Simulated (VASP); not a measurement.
# Al12N in VASP: further runs

Runs on Al12N. Level: PBE. Tasks: single point.

Program: VASP 6.6.1. These are calculated values, not measurements. Logs are shortened: lines on timing, memory, paths and dates and some standing lists are left out, and cuts for length are marked.

**1. The cell of the first run**

The cell holds a slab with vacuum, 13 atoms: a = 5.714 Å, b = 5.714 Å, c = 20.102 Å, α = 90.00°, β = 90.00°, γ = 120.00°.

**2. Single point, PBE**

INCAR reads:

```
SYSTEM = Al12N
PREC = Accurate
ENCUT = 520
EDIFF = 1E-6
ISMEAR = 0
SIGMA = 0.1
LREAL = .False.
LASPH = .True.
NELM = 60
ALGO = Normal
ISIF = 2
LWAVE = .False.
LCHARG = .True.
LDIPOL = .True.
IDIPOL = 3
DIPOL = 0.5 0.5 0.329
GGA = PE
LELF = .True.
LVHAR = .True.
LVACPOTAV = .True.
NBANDS = 32
```

KPOINTS reads:

```
Automatic mesh
0
Gamma
  6 6 1
  0 0 0
```

POSCAR reads:

```
Al12N
1.0
    5.7143028096      0.0000000000      0.0000000000
   -2.8571514048      4.9487313980      0.0000000000
    0.0000000000      0.0000000000     20.1016424764
Al N
12 1
Direct
    0.3333333333      0.1666666667      0.1989887147
    0.3333333333      0.6666666667      0.1989887147
    0.8333333333      0.1666666667      0.1989887147
    0.8333333333      0.6666666667      0.1989887147
    0.1666666667      0.3333333333      0.3134533099
    0.1666666667      0.8333333333      0.3134533099
    0.6666666667      0.3333333333      0.3134533099
    0.6666666667      0.8333333333      0.3134533099
    0.0000000000      0.0000000000      0.4279074452
    0.0000000000      0.5000000000      0.4279074452
    0.5000000000      0.0000000000      0.4279074452
    0.5000000000      0.5000000000      0.4279074452
    0.0000000000      0.0833333333      0.5113505150
```

Potentials or basis: VASP PAW PBE potentials, release 64 (Al, N).

Started as:

```console
$ cat potpaw_PBE.64/Al/POTCAR potpaw_PBE.64/N/POTCAR > POTCAR
$ mpirun -np 1 vasp_std > vasp.out
```

OUTCAR:

```text
SYSTEM = Al12N
   PREC = Accurate
   ENCUT = 520
   EDIFF = 1E-6
   ISMEAR = 0
   LREAL = .False.
   LASPH = .True.
   NELM = 60
   ISIF = 2
   GGA = PE

 ion  position               nearest neighbor table
   1  0.333  0.167  0.199-   5 2.83   6 2.83   7 2.83   4 2.86   2 2.86   2 2.86   4 2.86   3 2.86
                             3 2.86
   2  0.333  0.667  0.199-   6 2.83   5 2.83   8 2.83   3 2.86   1 2.86   1 2.86   3 2.86   4 2.86
                             4 2.86
   3  0.833  0.167  0.199-   7 2.83   8 2.83   5 2.83   4 2.86   2 2.86   4 2.86   2 2.86   1 2.86
                             1 2.86
   4  0.833  0.667  0.199-   8 2.83   7 2.83   6 2.83   3 2.86   1 2.86   3 2.86   1 2.86   2 2.86
                             2 2.86
   5  0.167  0.333  0.313-   9 2.83  12 2.83  10 2.83   1 2.83   2 2.83   3 2.83   8 2.86   6 2.86
                             6 2.86   8 2.86   7 2.86   7 2.86
   6  0.167  0.833  0.313-  10 2.83  11 2.83   9 2.83   2 2.83   1 2.83   4 2.83   7 2.86   5 2.86
                             5 2.86   7 2.86   8 2.86   8 2.86
   7  0.667  0.333  0.313-  11 2.83  10 2.83  12 2.83   3 2.83   4 2.83   1 2.83   8 2.86   6 2.86
                             8 2.86   6 2.86   5 2.86   5 2.86
   8  0.667  0.833  0.313-  12 2.83   9 2.83  11 2.83   4 2.83   3 2.83   2 2.83   7 2.86   5 2.86
                             7 2.86   5 2.86   6 2.86   6 2.86
   9  0.000  0.000  0.428-  13 1.74   5 2.83   8 2.83   6 2.83  12 2.86  10 2.86  10 2.86  12 2.86
                            11 2.86  11 2.86
  10  0.000  0.500  0.428-   6 2.83   7 2.83   5 2.83   9 2.86  11 2.86   9 2.86  11 2.86  12 2.86
                            12 2.86
  11  0.500  0.000  0.428-   7 2.83   6 2.83   8 2.83  10 2.86  12 2.86  12 2.86  10 2.86   9 2.86
                             9 2.86
  12  0.500  0.500  0.428-   8 2.83   5 2.83   7 2.83   9 2.86  11 2.86  11 2.86   9 2.86  10 2.86
                            10 2.86
  13  0.000  0.083  0.511-   9 1.74

  LATTYP: Found a hexagonal cell.
 ALAT       =     5.7143028096
 C/A-ratio  =     3.5177769093

  Lattice vectors:

 A1 = (   5.7143028096,   0.0000000000,   0.0000000000)
 A2 = (  -2.8571514048,   4.9487313980,   0.0000000000)
 A3 = (   0.0000000000,   0.0000000000,  20.1016424764)

Analysis of symmetry for initial positions (statically):
=====================================================================
 Subroutine PRICEL returns:
 Original cell was already a primitive cell.

 Routine SETGRP: Setting up the symmetry group for a
 hexagonal supercell.

 Subroutine GETGRP returns: Found  1 space group operations
 (whereof  1 operations were pure point group operations)
 out of a pool of 24 trial point group operations.

The static configuration has the point symmetry C_1 .

[... 152 lines left out ...]
  Thomas-Fermi vector in A             =   1.760248
   LORBIT       =      0    0 simple, 1 ext, 2 COOP (PROOUT), +10 PAW based schemes
   GGA     = PE    functional components
   LHFCALC =     F    Hartree Fock is set to
   AEXX    =    0.0000 exact exchange contribution
   IVDW    =     0    specifies the selected vdW correction
   LEPSILON=     F    determine dielectric tensor
   LRPA    =     F    only Hartree local field effects (RPA)
 non-spin polarized calculation
 Gauss-broadening in eV      SIGMA  =   0.10
  energy-cutoff  :      520.00
  volume of cell :      568.45
 maximum number of plane-waves:     15351
   NGX = 21   NGY = 21   NGZ = 75

 dipolmoment           0.000000      0.000000     -0.126408 electrons x Angstroem

 number of electron      41.0000001 magnetization

 dipolmoment           0.000000      0.000000      0.355752 electrons x Angstroem

 Free energy of the ion-electron system (eV)
  ---------------------------------------------------
  ext. energy  EPLUGINS =         0.00000000
  ---------------------------------------------------
  free energy    TOTEN  =       -47.68006207 eV

  energy without entropy =      -47.64457247  energy(sigma->0) =      -47.66231727

 E-fermi :  -0.3691     XC(G=0):  -4.5916

 val. band max:       -0.3867423320   @ k =  -0.1667   0.1667   0.0000
 cond. band min:      -0.3676709829   @ k =   0.0000   0.1667   0.0000
 fundamental gap:      0.0190713491
 Fermi energy:        -0.3690809012

 k-point     1 :       0.0000    0.0000    0.0000
  band No.  band energies     occupation
      1     -13.0271      2.00000
      2     -10.8998      2.00000
      3      -9.0599      2.00000
      4      -6.2536      2.00000
      5      -5.1156      2.00000
      6      -5.1003      2.00000
[... 689 lines left out ...]
     31       2.7857      0.00000
     32       3.0496      0.00000

------------------------ aborting loop because EDIFF is reached ----------------------------------------

  FORCE on cell =-STRESS in cart. coord.  units (eV):
  Direction    XX          YY          ZZ          XY          YZ          ZX
  --------------------------------------------------------------------------------------
  -------------------------------------------------------------------------------------
  Total       -4.5259630     -3.8426342      1.6791479      0.0774580      2.0972811     -1.4326956
  in kB      -12.7565401    -10.8305608      4.7327204      0.2183173      5.9112395     -4.0380886
  external PRESSURE =      -6.2847935 kB  Pullay stress =       0.0000000 kB

 VOLUME and BASIS-vectors are now :
 -----------------------------------------------------------------------------
  energy-cutoff  :      520.00
  volume of cell :      568.45
      direct lattice vectors                 reciprocal lattice vectors
     5.714302810  0.000000000  0.000000000     0.174999476  0.101035995  0.000000000
    -2.857151405  4.948731398  0.000000000     0.000000000  0.202071990  0.000000000
     0.000000000  0.000000000 20.101642476     0.000000000  0.000000000  0.049747179

 POSITION                                       TOTAL-FORCE (eV/Angst)
 -----------------------------------------------------------------------------------
      1.42858      0.82479      4.00000        -0.000163     -0.027133     -0.126049
     -0.00000      3.29915      4.00000         0.004734     -0.034646     -0.093481
      4.28573      0.82479      4.00000        -0.020781      0.012533     -0.126322
      2.85715      3.29915      4.00000         0.029017      0.037199     -0.153268
      0.00000      1.64958      6.30093         0.028601      0.003778      0.107836
     -1.42858      4.12394      6.30093        -0.103808      0.059926      0.068290
      2.85715      1.64958      6.30093         0.027501     -0.044453      0.005466
      1.42858      4.12394      6.30093         0.063200      0.027950      0.108804
      0.00000      0.00000      8.60164         0.409398     -0.730019     -1.135616
     -1.42858      2.47437      8.60164         0.306085     -0.291098      0.623271
      2.85715      0.00000      8.60164         0.193948     -0.192888      0.334419
      1.42858      2.47437      8.60164        -0.139831     -0.103367      0.355750
     -0.23810      0.41239     10.27899        -0.797901      1.282219      0.030900
 -----------------------------------------------------------------------------------
    total drift:                               -0.000009      0.000017      0.000081

  FREE ENERGIE OF THE ION-ELECTRON SYSTEM (eV)
  ---------------------------------------------------
  free  energy   TOTEN  =       -47.6800620667 eV

  energy  without entropy=      -47.6445724718  energy(sigma->0) =      -47.66231727

 vacuum level on the upper side and lower side of the slab         5.887         3.611
```

OSZICAR:

```text
N       E                     dE             d eps       ncg     rms          rms(c)
DAV:   1     0.158231673983E+03    0.15823E+03   -0.12667E+04  1280   0.909E+02
DAV:   2    -0.295717085617E+02   -0.18780E+03   -0.18129E+03  1784   0.164E+02
DAV:   3    -0.515412243359E+02   -0.21970E+02   -0.20585E+02  1896   0.463E+01
[... 19 lines left out ...]
DAV:  23    -0.476800408150E+02   -0.44912E-04   -0.48030E-06  1312   0.558E-03    0.174E-03
DAV:  24    -0.476800524235E+02   -0.11608E-04   -0.11423E-06  1472   0.344E-03    0.915E-04
DAV:  25    -0.476800597863E+02   -0.73628E-05   -0.55251E-07  1192   0.254E-03    0.645E-04
DAV:  26    -0.476800608711E+02   -0.10848E-05   -0.10941E-07  1064   0.150E-03    0.654E-04
DAV:  27    -0.476800620395E+02   -0.11684E-05   -0.17069E-07  1096   0.141E-03    0.190E-04
DAV:  28    -0.476800620667E+02   -0.27235E-07   -0.27445E-08   968   0.889E-04
   1 F= -.47680062E+02 E0= -.47662317E+02  d E =-.354896E-01
```

stdout:

```text
POSCAR found type information on POSCAR AlN
 POSCAR found :  2 types and      13 ions
 scaLAPACK will be used
 LDA part: xc-table for (Slater+PW92), standard interpolation
 POSCAR, INCAR and KPOINTS ok, starting setup
 FFT: planning ... GRIDC
 FFT: planning ... GRID_SOFT
 FFT: planning ... GRID
 WAVECAR not read
 entering main loop
 -----------------------------------------------------------------------------
|                                                                             |
|           W    W    AA    RRRRR   N    N  II  N    N   GGGG   !!!           |
|           W    W   A  A   R    R  NN   N  II  NN   N  G    G  !!!           |
|           W    W  A    A  R    R  N N  N  II  N N  N  G       !!!           |
|           W WW W  AAAAAA  RRRRR   N  N N  II  N  N N  G  GGG   !            |
|           WW  WW  A    A  R   R   N   NN  II  N   NN  G    G                |
|           W    W  A    A  R    R  N    N  II  N    N   GGGG   !!!           |
|                                                                             |
|     Did not find any points to average over, which means that no vacuum     |
|     field-free region was found. Please increase the size of  your cell     |
|     in the dimension of the dipole correction to obtain accurate            |
|     workfunction values.                                                    |
|                                                                             |
 -----------------------------------------------------------------------------
```

It took 15 min on 1 thread of Intel Xeon Platinum 8488C (Sapphire Rapids), shared host; peak memory 0.73 GiB.

What came out:

| Property | Result |
| --- | --- |
| Free energy | -47.6801 eV |
| Largest force | 1.511 eV/Å |
| Band gap on the k mesh | zero (an odd number of electrons rules out a gap without spin polarisation) |

Forces in eV/Å, atoms in the order of the input:
```
Al   0.000 -0.027 -0.126
Al   0.005 -0.035 -0.093
Al  -0.021  0.013 -0.126
Al   0.029  0.037 -0.153
Al   0.029  0.004  0.108
Al  -0.104  0.060  0.068
Al   0.028 -0.044  0.005
Al   0.063  0.028  0.109
Al   0.409 -0.730 -1.136
Al   0.306 -0.291  0.623
Al   0.194 -0.193  0.334
Al  -0.140 -0.103  0.356
N   -0.798  1.282  0.031
```

**3. Single point, PBE**

INCAR reads:

```
SYSTEM = Al12N
PREC = Accurate
ENCUT = 520
EDIFF = 1E-7
ISMEAR = 0
SIGMA = 0.1
LREAL = .False.
LASPH = .True.
NELM = 60
ALGO = Normal
ISIF = 2
LWAVE = .False.
LCHARG = .False.
LDIPOL = .True.
IDIPOL = 3
DIPOL = 0.5 0.5 0.327
GGA = PE
NBANDS = 32
```

KPOINTS reads:

```
regular mesh
0
Gamma
  6 6 1
  0 0 0
```

POSCAR: that of step 2 with these lines changed.

```diff
@@ -20,2 +20,2 @@
     0.5000000000      0.5000000000      0.4279074452
-    0.0000000000      0.0833333333      0.5113505150
+    0.0833333333      0.3333333333      0.4841751085
```

Potentials or basis: VASP PAW PBE potentials, release 64 (Al, N).

Started as:

```console
$ cat potpaw_PBE.64/Al/POTCAR potpaw_PBE.64/N/POTCAR > POTCAR
$ mpirun -np 1 vasp_std > vasp.out
```

It took 16 min on 1 thread of Intel Xeon Platinum 8488C (Sapphire Rapids), shared host; peak memory 0.7 GiB.

Results (log left out):

* Free energy: -50.0792 eV
* Largest force: 4.297 eV/Å
* Band gap on the k mesh: zero (an odd number of electrons rules out a gap without spin polarisation)

Forces on the atoms (eV/Å):
```
Al  -0.082  0.058 -0.133
Al   0.002 -0.072 -0.150
Al   0.059  0.035 -0.155
Al   0.041  0.007 -0.234
Al   0.110  0.024 -0.179
Al   0.007 -0.049  0.112
Al   0.068 -0.045  0.124
Al  -0.061  0.073  0.134
Al  -0.256  0.760  1.300
Al  -2.336  2.032 -1.639
Al  -0.204  0.097 -0.117
Al  -0.707 -0.240  0.894
N    3.358 -2.680  0.044
```

Levels at points of the mesh, in eV from the Fermi level:
```tsv
k point	band 17	band 18	band 19	band 20	band 21	band 22	band 23	band 24
(0.00, 0.00, 0.00)	-2.45	-2.04	-1.68	-1.26	-0.41	-0.23	-0.18	0.93
(0.50, 0.00, 0.00)	-1.05	-0.59	-0.54	-0.14	0.00	0.17	1.01	1.14
(0.00, 0.50, 0.00)	-1.06	-0.58	-0.48	-0.29	-0.01	0.14	1.00	1.22
(0.50, 0.50, 0.00)	-1.08	-0.55	-0.44	-0.40	0.00	0.16	1.07	1.18
```

**4. Single point, PBE**

INCAR reads:

```
SYSTEM = Al12N
  PREC = Accurate
  ENCUT = 520
  EDIFF = 1E-6
  ISMEAR = 0
  SIGMA = 0.1
  LREAL = .False.
  LASPH = .True.
  NELM = 100
  ALGO = Normal
  ISIF = 2
  LWAVE = .False.
  LCHARG = .False.
  LDIPOL = .True.
  IDIPOL = 3
  DIPOL = 0.5 0.5 0.327
  GGA = PE
  NBANDS = 32
```

KPOINTS is that of step 3.

POSCAR: that of step 3 with these lines changed.

```diff
@@ -20,2 +20,2 @@
     0.5000000000      0.5000000000      0.4279074452
-    0.0833333333      0.3333333333      0.4841751085
+    0.2500000000      0.1666666667      0.4839978938
```

Started as:

```console
$ cat potpaw_PBE.64/Al/POTCAR potpaw_PBE.64/N/POTCAR > POTCAR
$ mpirun -np 1 vasp_std > vasp.out
```

It took 15 min on 1 thread of Intel Xeon Platinum 8488C (Sapphire Rapids), shared host; peak memory 0.72 GiB.

Results (log left out):

| Quantity | Value |
| --- | --- |
| Free energy | -50.2461 eV |
| Largest force | 4.571 eV/Å |
| Band gap on the k mesh | zero (an odd number of electrons rules out a gap without spin polarisation) |

Forces on the atoms (eV/Å):
```
Al  -0.047  0.006 -0.154
Al  -0.010 -0.016 -0.105
Al   0.004 -0.022 -0.119
Al  -0.047  0.032 -0.135
Al  -0.099  0.040 -0.048
Al  -0.023 -0.020  0.009
Al  -0.028 -0.014  0.015
Al   0.071  0.002 -0.022
Al  -2.164 -1.950 -1.629
Al  -0.124 -0.035 -0.122
Al  -0.936  0.289  0.943
Al  -0.317 -0.967  1.343
N    3.720  2.656  0.023
```

Levels at points of the mesh, in eV from the Fermi level:
```
           k point  band 16  band 17  band 18  band 19  band 20  band 21  band 22  band 23  band 24  band 25
(0.00, 0.00, 0.00)    -2.70    -2.27    -2.02    -1.72    -1.10    -0.27    -0.19    -0.09     1.09     1.17
(0.50, 0.00, 0.00)    -1.02    -0.78    -0.54    -0.46    -0.23    -0.15     0.41     1.03     1.42     1.61
(0.00, 0.50, 0.00)    -1.09    -0.75    -0.64    -0.40    -0.22    -0.08     0.46     1.04     1.43     1.58
(0.50, 0.50, 0.00)    -1.10    -0.86    -0.65    -0.43    -0.14     0.00     0.52     1.03     1.53     1.55
```

**5. The runs side by side**

| cell | gap on the mesh (eV) | largest force (eV/Å) |
| --- | --- | --- |
| as given, atomic positions A | none | 1.51 |
| as given, atomic positions B | none | 4.30 |
| as given, atomic positions C | none | 4.57 |

Alike in all rows: task single point; level PBE; potentials or basis VASP PAW PBE potentials, release 64 (Al, N); no spin polarisation; k mesh 6 × 6 × 1; cutoff (eV) 520; smearing gaussian 0.1 eV.

Absolute energies hang on the potentials; compare differences alone.
